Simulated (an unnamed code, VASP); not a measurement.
Na in VASP and in the unnamed code

POSCAR

```
Na
1.0
    3.5786509477      0.0000000000      0.0000000000
   -1.7893254739      3.0992026320      0.0000000000
    0.0000000000      0.0000000000      6.0001500000
Na
2
Direct
    0.3333333333      0.6666666667      0.2500000000
    0.6666666667      0.3333333333      0.7500000000
```

Contents of INCAR.step1:

```
SYSTEM = Na
PREC = Accurate ; ENCUT = 520
ISMEAR = 0 ; SIGMA = 0.15
LREAL = .FALSE. ; LASPH = .TRUE.
NELM = 80 ; NBANDS = 14
GGA = PE ; ALGO = Normal
EDIFF = 1E-4 ; LWAVE = .TRUE.
LCHARG = .FALSE.
```

File INCAR.step2:

```
SYSTEM = Na
PREC = Accurate ; ENCUT = 520
EDIFF = 1E-6 ; ISMEAR = 0
SIGMA = 0.15 ; LREAL = .FALSE.
LASPH = .TRUE. ; NELM = 80
ALGO = Normal ; ISIF = 2
LWAVE = .FALSE. ; LCHARG = .FALSE.
METAGGA = R2SCAN ; LMIXTAU = .TRUE.
NBANDS = 14 ; ISTART = 1
```

Contents of KPOINTS:

```
regular mesh
0
G
  12 12 8
  0 0 0
```

Input for the unnamed code:

```yaml
crystal:
  lattice:
    - [3.5786509477, 0.0, 0.0]
    - [-1.7893254739, 3.099202632, 0.0]
    - [0.0, 0.0, 6.00015]
  atoms:
    - { symbol: Na, position: [0.3333333333, 0.6666666667, 0.25] }
    - { symbol: Na, position: [0.6666666667, 0.3333333333, 0.75] }
basis:
  ecutwfc: 500
kpoints:
  mp_grid: { grid: [12, 12, 8] }
hamiltonian:
  xc: r2scan
scf:
  occupations: { method: gaussian, width: 0.15 }
output:
  forces: true
  stress: true
  eigenvalues: true
```

Change from the starting cell: strain -0.050 along x and y, -0.025 along z, atoms carried along.

Alike in both runs: task single point; functional r2SCAN; k mesh 12 × 12 × 8; occupations gaussian, width 0.15 eV; no spin polarisation.

|  | VASP | unnamed code |
| --- | --- | --- |
| version | VASP 6.6.1 | unnamed code |
| potentials or method | VASP PAW PBE potentials, release 64 (Na_pv) | scalar-relativistic, plane waves, PAW |
| plane-wave cutoff (eV) | 520 | 500 |
| valence electrons in the cell | 14 | 18 |

|  | VASP | unnamed code | unnamed code less VASP |
| --- | --- | --- | --- |
| gap on the k mesh at the Fermi level (eV) | none | none | - |
| pressure (GPa) | 1.2 | 1.2 | 0.00 |
| traceless stress, the component that is largest in VASP (GPa) | -0.44 | -0.38 | +0.061 |

VASP's potentials were made for PBE, not for r2SCAN. A gap of «none» marks a metal or a gap that the smearing closes. The functional is the same, so the differences come from potentials, cutoffs and numerics. VASP's potentials hold 14 valence electrons a cell and the unnamed code's 18, so a difference there can come from the potentials and not from the codes.

Time and hardware:

|  | VASP | unnamed code |
| --- | --- | --- |
| wall time | not given | 9.3 s |
| run on | 1 core | 1 thread |
| processor | virtual AMD Turin | Arm Neoverse V1 |
| launch command | `mpirun -np 1 vasp_std > vasp.out` | `dft run input.yaml --threads 1 --pin off --max-ram 2560MiB --backend cpu --events-out ev --progress --plain --runs-dir out` |

Each run was timed once on a shared host, so it is rough. A time includes anything else that the run computed. The unnamed code was a development build. These times show the scale of the cost.
